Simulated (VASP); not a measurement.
# B2P3 (Cmmm) in VASP: a series of runs, part 2 of 2

VASP 6.6.1. Earlier steps stand in the parts before.

### Step 4. Single point, PBE

This run uses another cell than the first one, of 17.45 Å³/atom.

Contents of INCAR:

```
ALGO = Normal ; EDIFF = 1E-7
ENCUT = 520 ; GGA = PE
ISIF = 2 ; ISMEAR = 0
LASPH = T ; LCHARG = F
LREAL = F ; LWAVE = F
NBANDS = 18 ; NELM = 100
PREC = Accurate ; SIGMA = 0.1
```

Contents of KPOINTS:

```
k-points
0
Gamma
  10 10 6
```

Contents of POSCAR:

```
B2P3
1.0
    2.5192639392     -2.7603675010      0.0000000000
    2.5192639392      2.7603675010      0.0000000000
    0.0000000000      0.0000000000      6.2742973118
B P
2 3
Direct
    0.0000000000      0.0000000000      0.2818437001
    0.0000000000      0.0000000000      0.7181562999
    0.2469858125      0.7530141875      0.5000000000
    0.7530141875      0.2469858125      0.5000000000
    0.0000000000      0.0000000000      0.0000000000
```

Command:

```sh
$ cat potpaw_PBE.64/B/POTCAR potpaw_PBE.64/P/POTCAR > POTCAR
$ mpirun -np 1 vasp_std > vasp.out
```

Wall time 2.3 min (1 thread of Intel Xeon Platinum 8375C at 2.90GHz (Ice Lake), shared host); peak memory 0.28 GiB.

The run converged. Its results:

| Property | Result |
| --- | --- |
| Free energy | -26.4945 eV |
| Pressure | -0.1 GPa |
| Largest force | 0.035 eV/Å |
| Band gap on the k mesh | zero (an odd number of electrons rules out a gap without spin polarisation) |

Forces on the atoms (eV/Å):
```
B    0.000  0.000 -0.007
B    0.000  0.000  0.007
P    0.000  0.035  0.000
P    0.000 -0.035  0.000
P    0.000  0.000  0.000
```

Stress tensor (GPa, compression positive):
```
-0.11  0.00  0.00
 0.00 -0.11  0.00
 0.00  0.00 -0.20
```

Levels at points of the mesh, in eV from the Fermi level:
| k point | band 8 | band 9 | band 10 | band 11 | band 12 | band 13 |
| --- | --- | --- | --- | --- | --- | --- |
| (0.00, 0.00, 0.00) | -2.61 | -1.98 | -0.41 | 1.36 | 1.57 | 1.84 |
| (0.50, 0.00, 0.00) | -3.45 | -2.99 | -1.04 | 0.33 | 0.59 | 0.69 |
| (0.50, 0.50, 0.00) | -3.09 | -2.53 | -2.01 | -0.83 | 2.08 | 2.76 |
| (0.00, 0.00, 0.50) | -3.15 | -1.22 | -0.98 | 1.10 | 1.41 | 2.51 |
| (0.50, 0.00, 0.50) | -3.22 | -1.84 | -1.29 | -0.15 | 0.35 | 1.65 |
| (0.50, 0.50, 0.50) | -4.78 | -3.04 | -0.64 | 0.95 | 1.57 | 2.34 |

Caveat: an odd number of electrons without spin polarisation forces a metal; a magnetic or distorted state may lie lower.

### Step 5. Relaxation of cell and atoms, PBE

Contents of INCAR:

```
SYSTEM = B2P3
PREC = Accurate ; ENCUT = 600
EDIFF = 1E-7 ; ISMEAR = 0
SIGMA = 0.1 ; LREAL = .False.
LASPH = .True. ; NELM = 60
ALGO = Normal ; ISIF = 3
LWAVE = .False. ; LCHARG = .False.
GGA = PE ; IBRION = 2
NSW = 90 ; EDIFFG = -0.04
```

Contents of KPOINTS:

```
regular mesh
0
Gamma
  6 6 4
  0 0 0
```

Contents of POSCAR:

```
B2P3
1.0
    2.4974610700     -2.8040304000      0.0000000000
    2.4974610700      2.8040304000      0.0000000000
    0.0000000000      0.0000000000      5.2797191700
B P
2 3
Direct
    0.0000000000      0.0000000000      0.2652413400
    0.0000000000      0.0000000000      0.7347586600
    0.1909945800      0.8090054200      0.5000000000
    0.8090054200      0.1909945800      0.5000000000
    0.0000000000      0.0000000000      0.0000000000
```

Command:

```sh
$ cat potpaw_PBE.64/B/POTCAR potpaw_PBE.64/P/POTCAR > POTCAR
$ mpirun -np 1 vasp_std > vasp.out
```

Run time: 11 min. Hardware: 1 thread of Intel Xeon Platinum 8375C at 2.90GHz (Ice Lake), shared host; peak memory 0.21 GiB.

Results (log left out):

```
Free energy                           : -26.4922 eV
Relaxed volume                        : 17.73 Å³/atom
Relaxed cell                          : a = 3.777 Å, b = 3.777 Å, c = 6.255 Å, α = 90.00°, β = 90.00°, γ = 96.42°
Space group after relaxing (to 0.1 Å) : Cmmm (No. 65)
Energy gained by relaxing             : 1880.3 meV/atom
Ionic steps                           : 25
Pressure after relaxing               : 0.0 GPa
Largest force after relaxing          : 0.005 eV/Å
Band gap on the k mesh                : zero (an odd number of electrons rules out a gap without spin polarisation)
```

Forces in eV/Å, atoms in the order of the input:
```
B    0.000  0.000  0.005
B    0.000  0.000 -0.005
P    0.000  0.003  0.000
P    0.000 -0.003  0.000
P    0.000  0.000  0.000
```

Stress tensor (GPa, compression positive):
```
 0.06  0.00  0.00
 0.00 -0.04  0.00
 0.00  0.00 -0.02
```

The path:
```tsv
step	energy change (eV)	largest force (eV/Å)	pressure (GPa)	volume (Å³)
1	0.0000	9.9351	79.99	73.95
2	-0.6790	2.9185	-9.80	166.46
3	-2.0399	2.7277	-10.31	152.35
4	-3.3556	2.1545	-10.18	139.93
5	-7.0065	3.2089	-3.32	105.08
6	-7.3010	8.1547	16.35	89.05
7	-7.5105	5.7436	3.58	96.99
8	-7.5467	6.7117	7.66	93.94
9	-7.3810	3.0397	-13.12	111.69
10	-8.8609	1.4492	-7.76	101.08
11	-8.8685	1.6168	-7.23	100.65
12	-9.2222	1.3825	2.88	92.46
13	-9.3355	0.3863	-1.20	94.92
14	-9.3355	0.3890	-1.03	94.80
15	-9.3539	0.2813	0.15	93.55
16	-9.3546	0.3420	0.41	93.28
17	-9.3688	0.2167	-0.13	93.05
18	-9.3754	0.1858	-0.82	92.76
19	-9.3838	0.2849	-0.12	91.48
20	-9.3839	0.3214	-0.04	91.35
21	-9.3948	0.2259	0.11	90.34
22	-9.3996	0.1797	0.20	89.09
23	-9.3998	0.1655	0.21	88.78
24	-9.4002	0.1528	-0.18	88.54
25	-9.4015	0.0045	0.00	88.65
```

Final structure:
```xyz
5
Lattice="2.5167 -2.8158 0.0000 2.5167 2.8158 0.0000 0.0000 0.0000 6.2551" Properties=species:S:1:pos:R:3 pbc="T T T"
B     0.0000    0.0000    1.7715
B     0.0000    0.0000    4.4837
P     2.5167    1.4374    3.1276
P     2.5167   -1.4374    3.1276
P     0.0000    0.0000    0.0000
```

Levels at points of the mesh, in eV from the Fermi level:
```csv
k point,band 6,band 7,band 8,band 9,band 10,band 11,band 12,band 13,band 14
"(0.00, 0.00, 0.00)",-4.29,-3.92,-2.64,-2.06,-0.52,1.30,1.51,1.52,2.20
"(0.50, 0.00, 0.00)",-3.90,-3.53,-3.43,-2.94,-0.89,0.41,0.53,0.60,2.87
"(0.50, 0.50, 0.00)",-6.55,-4.71,-2.99,-2.55,-1.98,-0.76,2.21,2.48,3.42
"(0.00, 0.00, 0.50)",-5.03,-4.29,-3.19,-1.31,-1.04,0.76,1.36,2.46,4.66
"(0.50, 0.00, 0.50)",-5.09,-3.86,-3.29,-1.90,-1.10,-0.14,0.42,1.67,3.84
"(0.50, 0.50, 0.50)",-6.10,-5.28,-4.69,-3.01,-0.64,0.82,1.67,2.36,2.42
```

Caveat: the volume moved by over 15 % at a fixed basis, so the end points are rough; an odd number of electrons without spin polarisation forces a metal; a magnetic or distorted state may lie lower.

### Step 6. Relaxation of cell and atoms, PBE

This run uses another cell than the first one, of 17.77 Å³/atom.

Contents of INCAR:

```
SYSTEM = B2P3
ALGO = Normal ; EDIFF = 1E-6
EDIFFG = -0.01 ; ENCUT = 600
GGA = PE ; IBRION = 2
ISIF = 3 ; ISMEAR = 0
LASPH = .TRUE. ; LCHARG = .FALSE.
LREAL = .FALSE. ; LWAVE = .FALSE.
NELM = 100 ; NSW = 100
PREC = Accurate ; SIGMA = 0.1
```

Contents of KPOINTS:

```
k-points
0
G
  10 10 6
  0 0 0
```

Contents of POSCAR:

```
B2P3
1.0
    2.5193068283     -2.8193822689      0.0000000000
    2.5193068283      2.8193822689      0.0000000000
    0.0000000000      0.0000000000      6.2536397373
B P
2 3
Direct
    0.0000000000      0.0000000000      0.2833906540
    0.0000000000      0.0000000000      0.7166093460
    0.2448393979      0.7551606021      0.5000000000
    0.7551606021      0.2448393979      0.5000000000
    0.0000000000      0.0000000000      0.0000000000
```

Potentials or basis: VASP PAW PBE potentials, release 64 (B, P).

Command:

```sh
$ cat potpaw_PBE.64/B/POTCAR potpaw_PBE.64/P/POTCAR > POTCAR
$ mpirun -np 1 vasp_std > vasp.out
```

It took 22 min on 1 thread of Intel Xeon Platinum 8375C at 2.90GHz (Ice Lake), shared host; peak memory 0.31 GiB.

The run converged. Its results:

| Quantity | Value |
| --- | --- |
| Free energy | -26.4975 eV |
| Relaxed volume | 17.41 Å³/atom |
| Relaxed cell | a = 3.734 Å, b = 3.734 Å, c = 6.273 Å, α = 90.00°, β = 90.00°, γ = 95.33° |
| Space group after relaxing (to 0.1 Å) | Cmmm (No. 65) |
| Energy gained by relaxing | 0.7 meV/atom |
| Ionic steps | 23 |
| Pressure after relaxing | 0.0 GPa |
| Largest force after relaxing | 0.008 eV/Å |
| Band gap on the k mesh | zero (an odd number of electrons rules out a gap without spin polarisation) |

Forces in eV/Å, atoms in the order of the input:
```
B    0.000  0.000  0.008
B    0.000  0.000 -0.008
P    0.000 -0.003  0.000
P    0.000  0.003  0.000
P    0.000  0.000  0.000
```

Step by step:
```csv
step,energy change (eV),largest force (eV/Å),pressure (GPa),volume (Å³)
1,0.0000,0.0948,-0.34,88.84
2,-0.0017,0.0132,-0.01,88.36
3,-0.0019,0.0490,0.21,88.08
4,-0.0026,0.0581,0.04,87.95
5,-0.0026,0.0604,0.00,87.92
6,-0.0028,0.0404,-0.06,87.92
7,-0.0029,0.0035,-0.16,87.94
8,-0.0030,0.0044,-0.07,87.83
9,-0.0030,0.0061,0.00,87.75
10,-0.0031,0.0172,0.01,87.68
11,-0.0032,0.0499,0.02,87.48
12,-0.0031,0.1160,0.03,87.08
13,-0.0033,0.0669,0.02,87.38
14,-0.0033,0.0590,0.03,87.35
15,-0.0034,0.0358,0.04,87.25
16,-0.0035,0.0290,0.06,87.04
17,-0.0035,0.0250,0.06,87.08
18,-0.0036,0.0204,0.05,87.07
19,-0.0037,0.0067,0.02,87.07
20,-0.0036,0.0199,-0.03,87.07
21,-0.0037,0.0058,0.01,87.07
22,-0.0037,0.0071,0.01,87.07
23,-0.0037,0.0082,0.05,87.07
```

Final structure:
```
B P
1.0
     2.51466   -2.76001    0.00000
     2.51466    2.76001    0.00000
     0.00000    0.00000    6.27295
B P
2 3
Direct
  0.00000 0.00000 0.28169
  0.00000 0.00000 0.71831
  0.24661 0.75339 0.50000
  0.75339 0.24661 0.50000
  0.00000 0.00000 0.00000
```

Levels at points of the mesh, in eV from the Fermi level:
```csv
k point,band 8,band 9,band 10,band 11,band 12,band 13
"(0.00, 0.00, 0.00)",-2.61,-1.98,-0.40,1.36,1.57,1.84
"(0.50, 0.00, 0.00)",-3.45,-3.00,-1.02,0.36,0.59,0.70
"(0.50, 0.50, 0.00)",-3.10,-2.54,-2.02,-0.83,2.09,2.77
"(0.00, 0.00, 0.50)",-3.15,-1.22,-0.99,1.10,1.42,2.52
"(0.50, 0.00, 0.50)",-3.21,-1.85,-1.26,-0.15,0.37,1.64
"(0.50, 0.50, 0.50)",-4.79,-3.05,-0.65,0.94,1.58,2.34
```

Caveat: an odd number of electrons without spin polarisation forces a metal; a magnetic or distorted state may lie lower.

### Step 7. Summary

```csv
task,cell,k mesh,cutoff (eV),gap on the mesh (eV),pressure (GPa),relaxed volume (Å³/atom),largest force (eV/Å)
single point,"a = 3.755, b = 3.755, c = 5.280 Å, angles 90.0, 90.0, 96.6°, 5 atoms, atomic positions A",6 × 6 × 4,520,none,80.0,-,9.93
single point,"a = 3.781, b = 3.781, c = 6.254 Å, angles 90.0, 90.0, 96.4°, 5 atoms, atomic positions B",6 × 6 × 4,520,none,-0.1,-,0.02
single point,"a = 3.737, b = 3.737, c = 6.274 Å, angles 90.0, 90.0, 95.2°, 5 atoms, atomic positions C",10 × 10 × 6,520,none,-0.1,-,0.04
relaxation of cell and atoms,"relaxed from a = 3.755, b = 3.755, c = 5.280 Å, angles 90.0, 90.0, 96.6°, 5 atoms, atomic positions A",6 × 6 × 4,600,none,0.0,17.73,-
relaxation of cell and atoms,"relaxed from a = 3.781, b = 3.781, c = 6.254 Å, angles 90.0, 90.0, 96.4°, 5 atoms, atomic positions B",10 × 10 × 6,600,none,0.0,17.41,0.01
```

Alike in all rows: level PBE; potentials or basis VASP PAW PBE potentials, release 64 (B, P); no spin polarisation; smearing gaussian 0.1 eV.

Caveats: an odd number of electrons without spin polarisation forces a metal; a magnetic or distorted state may lie lower; the stress differs along the axes, from 1 to 193 GPa (at least some runs); the volume moved by over 15 % at a fixed basis, so the end points are rough (at least some runs).

Absolute energies hang on the potentials; compare differences alone.
